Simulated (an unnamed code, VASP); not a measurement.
**One calculation of Na, two programs**

INCAR

```
  PREC = Accurate
  ENCUT = 520
  EDIFF = 1E-7
  ISMEAR = -1
  SIGMA = 0.08
  LREAL = F
  LASPH = T
  NELM = 100
  ALGO = Normal
  ISIF = 2
  LWAVE = F
  LCHARG = F
  NBANDS = 14
```

File KPOINTS:

```
regular mesh
0
Gamma
  10 10 10
```

POSCAR

```
Na
1.0
    0.0000000000      2.8882436037      2.8882436037
    2.8882436037      0.0000000000      2.8882436037
    2.8882436037      2.8882436037      0.0000000000
Na
2
Direct
   -0.1250000000     -0.1250000000     -0.1250000000
    0.1250000000      0.1250000000      0.1250000000
```

Input for the unnamed code:

```yaml
crystal:
  lattice:
    - [0.0, 2.8882436037, 2.8882436037]
    - [2.8882436037, 0.0, 2.8882436037]
    - [2.8882436037, 2.8882436037, 0.0]
  atoms:
    - { symbol: Na, position: [-0.125, -0.125, -0.125] }
    - { symbol: Na, position: [0.125, 0.125, 0.125] }
kpoints:
  mp_grid: { grid: [10, 10, 10] }
scf:
  occupations: { method: fermi_dirac, width: 0.08 }
hamiltonian:
  xc: lda
  pseudopotentials: { kind: all_electron, lapw: { basis_error: 0.001 } }
output:
  forces: true
  stress: true
  eigenvalues: true
  populations: true
```

Change from the starting cell: volume scaled by 0.5, LAPW.

Alike in both runs: task single point; functional LDA; k mesh 10 × 10 × 10; occupations fermi-dirac, width 0.08 eV; no spin polarisation.

|  | VASP | unnamed code |
| --- | --- | --- |
| version | VASP 6.6.1 | unnamed code |
| potentials or method | VASP PAW LDA potentials, release 64 (Na_pv), cutoff 520 eV | all-electron LAPW, scalar-relativistic |

```csv
,VASP,unnamed code,unnamed code less VASP
pressure (GPa),8.3,8.3,+0.01
```

LDA's correlation is that of Perdew and Zunger in VASP and of Perdew and Wang (1992) in the unnamed code. The unnamed code ran all-electron here, and VASP with PAW potentials.

Run times:

|  | unnamed code | VASP |
| --- | --- | --- |
| wall time | 6 s | not given |
| run on | 1 thread | 1 core |
| processor | Arm Neoverse V1 | Intel Xeon Platinum 8275CL (Skylake/Cascade Lake) |
| launch command | `dft run input.yaml --threads 1 --pin off --max-ram 2048MiB --backend cpu --events-out ev --progress --plain --runs-dir out` | `mpirun -np 1 vasp_std > vasp.out` |

Each time is that of a single run on a host shared with other jobs, which can slow it. A run may also have computed things that aren't shown. The unnamed code was a development build.
